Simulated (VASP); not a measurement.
## AlB2N3: single point with r2SCAN

The system is AlB2N3.

```
B N Al
1.0
    -1.35542    1.35542    5.94450
     1.35542   -1.35542    5.94450
     1.35542    1.35542   -5.94450
B N Al
2 3 1
Direct
  0.82445 0.82445 0.00000
  0.17555 0.17555 0.00000
  0.25000 0.75000 0.50000
  0.60222 0.10222 0.50000
  0.89778 0.39778 0.50000
  0.50000 0.50000 0.00000
```

| Quantity | Value |
| --- | --- |
| Program | VASP 6.6.1 |
| Task | single point |
| Functional | r2SCAN |
| Potentials or basis | VASP PAW PBE potentials, release 64 (B, N, Al) |
| Cutoff | 520 eV |
| k mesh | 12 × 12 × 12 |
| Occupations | gaussian, width 0.01 eV |
| Spin | no spin polarisation |
| Dipole correction | no |
| Further INCAR settings | ALGO = Normal; EDIFF = 1e-07; NBANDS = 21 |

```json
{"Pressure": "0.4 GPa", "Largest force": "0.039 eV/Å", "Band gap on the k mesh": "3.82 eV (least direct gap 4.17 eV)"}
```

Forces in eV/Å, atoms in the order of the input:
```
B    0.000  0.000  0.004
B    0.000  0.000 -0.004
N    0.000  0.000  0.000
N    0.000  0.000 -0.039
N    0.000  0.000  0.039
Al   0.000  0.000  0.000
```

Stress tensor (GPa, compression positive):
```
0.46 0.00 0.00
0.00 0.46 0.00
0.00 0.00 0.34
```

Levels at points of the mesh, in eV from the valence-band top:
```
           k point  band 9  band 10  band 11  band 12  band 13  band 14  band 15  band 16
(0.00, 0.00, 0.00)   -2.67    -0.32     0.00     0.00     5.10     5.36     6.68     8.78
(0.50, 0.00, 0.00)   -2.56    -2.40    -1.66    -0.37     6.83     8.37     8.81     9.66
(0.50, 0.50, 0.00)   -5.12    -4.57    -4.09    -3.53     3.82     5.80     7.41     8.18
(0.50, 0.50, 0.50)   -2.34    -1.99    -0.31    -0.31     3.86     6.77     7.96     9.22
```

Run time: 35 min on 1 thread of Intel Xeon 8259CL, on a shared host, peak memory 0.43 GiB.

Caveat: the PAW data sets were made with another functional, which shifts forces and pressure a little. A k mesh can miss the band edges.
